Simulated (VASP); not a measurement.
Input of a VASP 6.6.1 run:

File INCAR:

```
SYSTEM = MgSi7O15
PREC = Accurate
ENCUT = 520
EDIFF = 1E-6
ISMEAR = -1
SIGMA = 0.01
LREAL = .False.
LASPH = .True.
NELM = 120
ALGO = Normal
ISIF = 2
LWAVE = .False.
LCHARG = .False.
GGA = PE
NBANDS = 77
GGA_COMPAT = .False.
```

KPOINTS

```
Automatic mesh
0
Gamma
  1 1 1
  0.25 0.25 0.25
```

The input POSCAR:

```
MgSi7O15
1.0
    0.0000000000      5.0813926900      7.0944098900
    5.0813926900      0.0000000000      7.0944098900
    5.0813926900      5.0813926900      0.0000000000
Si Mg O
7 1 15
Direct
    0.2435804275      0.2440460029      0.4406915719
    0.7566274722      0.7337855728      0.9580176286
    0.0335844709      0.7002240271      0.1602504146
    0.6842721950      0.0324110889      0.5083604108
    0.4101700896      0.8412187007      0.3534623385
    0.9494024877      0.3082575654      0.8869358634
    0.0119313024     -0.0008619849      0.3067860960
    0.4806201166      0.6040334977      0.8252827929
    0.1316225707      0.2154356417      0.6822272440
    0.5502353163      0.7645159342      0.1286374341
    0.9016609099      0.8805744440      0.3214620441
    0.4695303681      0.1864996493      0.4308918433
    0.8561002774      0.7922205690      1.0420886304
    0.2146910306      0.8253506282      0.4088409863
    0.7323886631      0.3645557081      0.9038063226
    0.0604140583      0.1178318322      0.0818196270
    0.5298285654      0.7149666237      0.5379901283
    0.2948949164      0.0946868635      0.3120789432
    0.9319847483      0.5030998217      0.9049811943
    0.2224220365      0.7053603114      1.0160410044
    0.7951253458      0.1422922060      0.4681708485
    0.0910480838      0.4841152728      0.3261172067
    0.6768513137      0.8955670049      0.7386819473
```

Potentials or basis: VASP PAW PBE potentials, release 64 (Si, Mg, O).

Command:

```console
$ cat potpaw_PBE.64/Si/POTCAR potpaw_PBE.64/Mg/POTCAR potpaw_PBE.64/O/POTCAR > POTCAR
$ mpirun -np 1 vasp_std > vasp.out
```

What does it give for the largest force?

0.120 eV/Å.

Predict the band gap on the k mesh.

4.71 eV.

Forces in eV/Å, atoms in the order of the input:
```
Si  -0.001 -0.013  0.023
Si   0.025 -0.028  0.022
Si   0.055 -0.034 -0.064
Si   0.005 -0.024 -0.041
Si  -0.056 -0.057 -0.008
Si  -0.048  0.082  0.067
Si  -0.026  0.007  0.002
Mg  -0.006 -0.011 -0.004
O    0.022 -0.008 -0.002
O    0.036  0.019  0.011
O   -0.011 -0.011  0.002
O    0.004 -0.024 -0.034
O   -0.011  0.012 -0.010
O   -0.008  0.017  0.015
O    0.040 -0.069 -0.075
O    0.007 -0.035  0.009
O    0.044  0.104 -0.032
O   -0.020  0.011 -0.013
O   -0.031  0.000 -0.008
O   -0.070  0.023  0.094
O    0.045  0.003  0.038
O    0.003  0.010  0.018
O    0.004  0.028 -0.013
```

Timing: the PBE single point behind this (23 atoms in its input) took 4.1 min of wall time on one MPI rank of Intel Xeon 8481C. The host was shared with other jobs.
